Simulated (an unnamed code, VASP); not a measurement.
Sn4P in VASP and in the unnamed code

File INCAR:

```
SYSTEM = Sn4P
ALGO = Normal
EDIFF = 1E-7
EDIFFG = -0.04
ENCUT = 600
GGA = PE
IBRION = 2
ISIF = 3
ISMEAR = 0
LASPH = .TRUE.
LCHARG = .FALSE.
LREAL = .FALSE.
LWAVE = .FALSE.
NELM = 100
NSW = 90
PREC = Accurate
SIGMA = 0.1
```

Contents of KPOINTS:

```
k-points
0
G
  4 4 4
  0 0 0
```

POSCAR

```
Sn4P
1.0
    4.9802368600      0.0000000000      0.0000000000
    0.0000000000      4.9802368600      0.0000000000
    0.0000000000      0.0000000000      4.9802368600
Sn P
4 1
Direct
    0.5000000000      0.5000000000      0.5000000000
    0.0000000000      0.5000000000      0.5000000000
    0.5000000000      0.0000000000      0.5000000000
    0.5000000000      0.5000000000      0.0000000000
    0.0000000000      0.0000000000      0.0000000000
```

Input for the unnamed code:

```yaml
crystal:
  lattice:
    - [4.98023686, 0.0, 0.0]
    - [0.0, 4.98023686, 0.0]
    - [0.0, 0.0, 4.98023686]
  atoms:
    - { symbol: Sn, position: [0.5, 0.5, 0.5] }
    - { symbol: Sn, position: [0.0, 0.5, 0.5] }
    - { symbol: Sn, position: [0.5, 0.0, 0.5] }
    - { symbol: Sn, position: [0.5, 0.5, 0.0] }
    - { symbol: P, position: [0.0, 0.0, 0.0] }
basis:
  ecutwfc: 420
kpoints:
  mp_grid: { grid: [4, 4, 4] }
hamiltonian:
  xc: pbe
scf:
  occupations: { method: gaussian, width: 0.1 }
  lower_state_search: "off"
output:
  forces: true
  stress: true
  eigenvalues: true
relax:
  adjacent_minimum: "off"
  f_tol: 0.04
  max_steps: 70
  cell: { stress_tol: 0.4 }
```

Change from the starting cell: species swapped into the Mn4N type (Pm-3m, No. 221).

Alike in both runs: task relaxation of cell and atoms; functional PBE; k mesh 4 × 4 × 4; occupations gaussian, width 0.1 eV; no spin polarisation.

|  | VASP | unnamed code |
| --- | --- | --- |
| version | VASP 6.6.1 | unnamed code |
| potentials or method | VASP PAW PBE potentials, release 64 (Sn_d, P), cutoff 600 eV | scalar-relativistic, plane waves, PAW |
| valence electrons in the cell | 61 | 61 |

VASP gave:

| Quantity | Value |
| --- | --- |
| gap on the k mesh at the Fermi level, each at its own relaxed structure (eV) | none |
| relaxed volume (Å³/atom) | 35.77 |
| relaxed cell length with the largest relative difference (Å) | 5.634 |

Q: Which values does the unnamed code return?

A: gap on the k mesh at the Fermi level, each at its own relaxed structure (eV): none; relaxed volume (Å³/atom): 35.35; relaxed cell length with the largest relative difference (Å): 5.612.

A gap of «none» marks a metal or a gap that the smearing closes.

Noted on VASP's run: the volume moved by over 15 %.

Cost of the runs:

- unnamed code: 13 s of wall time on 1 thread of an Intel Xeon 6975P-C (Granite Rapids), started by `dft run input.yaml --threads 1 --pin off --max-ram 2560MiB --backend cpu --events-out ev --progress --plain --runs-dir out`.

Each time is that of a single run on a shared host, so it is rough. The unnamed code's time covers its whole relaxation, of 6 steps. The unnamed code was a development build. These times show the scale of the cost.
